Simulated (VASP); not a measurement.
Crystal: CdGa.

```
CELL_PARAMETERS angstrom
0.00000 3.54471 3.54471
3.54471 0.00000 3.54471
3.54471 3.54471 0.00000
ATOMIC_POSITIONS crystal
Cd 0.50000 0.50000 0.50000
Cd 0.75000 0.75000 0.75000
Ga 0.00000 0.00000 0.00000
Ga 0.25000 0.25000 0.25000
```

| Item | Value |
| --- | --- |
| Program | VASP 6.6.1 |
| Task | relaxation of cell and atoms |
| Functional | PBE |
| Potentials or basis | VASP PAW PBE potentials, release 64 (Cd, Ga_d) |
| Cutoff | 600 eV |
| k mesh | 12 × 12 × 12 |
| Occupations | gaussian, width 0.1 eV |
| Spin | no spin polarisation |

At the start: pressure -1.2 GPa; volume 22.27 Å³/atom.

Q: How do energy, volume and symmetry change on relaxing?

A: Over 3 steps the energy falls by 2.3 meV/atom and the volume is 21.68 Å³/atom (-2.7 %); space group Fd-3m (No. 227, to 0.1 Å) before and after.

The path:
| step | energy change (eV) | largest force (eV/Å) | pressure (GPa) | volume (Å³) |
| --- | --- | --- | --- | --- |
| 1 | 0.0000 | 0.0000 | -1.16 | 89.08 |
| 2 | -0.0088 | 0.0000 | -0.17 | 87.02 |
| 3 | -0.0090 | 0.0000 | 0.03 | 86.71 |

Final structure:
```
Cd Ga
1.0
     0.00000    3.51299    3.51299
     3.51299    0.00000    3.51299
     3.51299    3.51299    0.00000
Cd Ga
2 2
Direct
  0.50000 0.50000 0.50000
  0.75000 0.75000 0.75000
  0.00000 0.00000 0.00000
  0.25000 0.25000 0.25000
```

Cost: the PBE cell relaxation behind this (4 atoms in its input) took 5.5 min of wall time on one MPI rank of Intel Xeon 6975P-C (Granite Rapids). Command: `mpirun -np 1 vasp_std > vasp.out`. The host was shared with other jobs.
